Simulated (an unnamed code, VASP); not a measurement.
## One calculation of NbAs2, two programs

```
Nb As
1.0
     4.62470   -1.65490    0.00522
     4.62470    1.65490    0.00522
    -3.77486    0.00000    6.68643
Nb As
2 4
Cartesian
  0.7147 0.0000 1.3085
  4.7598 0.0000 5.3884
  3.3322 0.0000 0.7450
  2.1424 0.0000 5.9519
  6.1682 0.0000 3.1662
  -0.6936 0.0000 3.5307
```

Alike in both runs: functional PBEsol; dispersion D3(BJ); k mesh 12 × 12 × 6; occupations gaussian, width 0.1 eV; no spin polarisation.

The unnamed code relaxed the structure, and its values are those at the end. VASP's run is a single point on that final structure, the one shown.

```csv
,VASP,unnamed code
version,VASP 6.6.1,unnamed code
potentials or method,"VASP PAW PBE potentials, release 64 (Nb_sv, As)","scalar-relativistic, plane waves, PAW"
plane-wave cutoff (eV),500,420
valence electrons in the cell,46,86
```

The unnamed code gave:

| Item | Value |
| --- | --- |
| gap on the k mesh at the Fermi level (eV) | none |
| pressure (GPa) | 0.0 |
| rms of the force components (eV/Å) | 0.000 |

Question: What did VASP give for the same quantities?

Answer: gap on the k mesh at the Fermi level (eV): none; pressure (GPa): 0.2; rms of the force components (eV/Å): 0.012.

VASP's potentials were made for PBE, not for PBEsol. A gap of «none» marks a metal or a gap that the smearing closes. VASP's potentials hold 46 valence electrons a cell and the unnamed code's 86, so a difference there can come from the potentials and not from the codes.

How long it took:

- unnamed code: 70 s of wall time on 8 threads of an Arm Neoverse V2, started by `dft run input.yaml --threads 8 --pin off --max-ram 20480MiB --backend cpu --events-out ev --progress --plain --runs-dir out`.

Each run was timed once on a host shared with other jobs, which can slow it. The unnamed code's time covers its whole relaxation, of 8 steps. The unnamed code was a development build. These times show the scale of the cost.
